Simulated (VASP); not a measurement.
Crystal: InP.

```
In P
1.0
     0.00000    2.95198    2.95198
     2.95198    0.00000    2.95198
     2.95198    2.95198    0.00000
In P
1 1
Direct
  0.00000 0.00000 0.00000
  0.25000 0.25000 0.25000
```

```yaml
Program: VASP 6.6.1
Task: relaxation of cell and atoms
Functional: PBE
Potentials_or_basis: VASP PAW PBE potentials, release 64 (In_d, P)
Cutoff: 500 eV
k_mesh: 10 × 10 × 10
Occupations: gaussian, width 0.02 eV
Spin: no spin polarisation
```

At the start: pressure 1.7 GPa; volume 25.72 Å³/atom.

How do energy, volume and symmetry change on relaxing?

Over 3 steps the energy falls by 3.8 meV/atom and the volume is 26.44 Å³/atom (+2.8 %); space group F-43m (No. 216, to 0.1 Å) before and after.

The path:
```csv
step,energy change (eV),largest force (eV/Å),pressure (GPa),volume (Å³)
1,0.0000,0.0000,1.73,51.45
2,-0.0060,0.0000,-0.72,53.55
3,-0.0075,0.0000,0.00,52.88
```

Final structure:
```cif
data_structure
_symmetry_space_group_name_H-M 'P 1'
_symmetry_Int_Tables_number 1
_cell_length_a 4.2130
_cell_length_b 4.2130
_cell_length_c 4.2130
_cell_angle_alpha 60.000
_cell_angle_beta 60.000
_cell_angle_gamma 60.000
_cell_volume 52.88
loop_
_atom_site_label
_atom_site_type_symbol
_atom_site_fract_x
_atom_site_fract_y
_atom_site_fract_z
_atom_site_occupancy
In1 In 0.00000 0.00000 0.00000 1
P1 P 0.25000 0.25000 0.25000 1
```

Time and hardware: the PBE cell relaxation behind this (2 atoms in its input) took 67 s of wall time on one MPI rank of Intel Xeon 8481C. Launch command: `mpirun -np 1 vasp_std > vasp.out`. The host was shared with other jobs, which can slow a run.
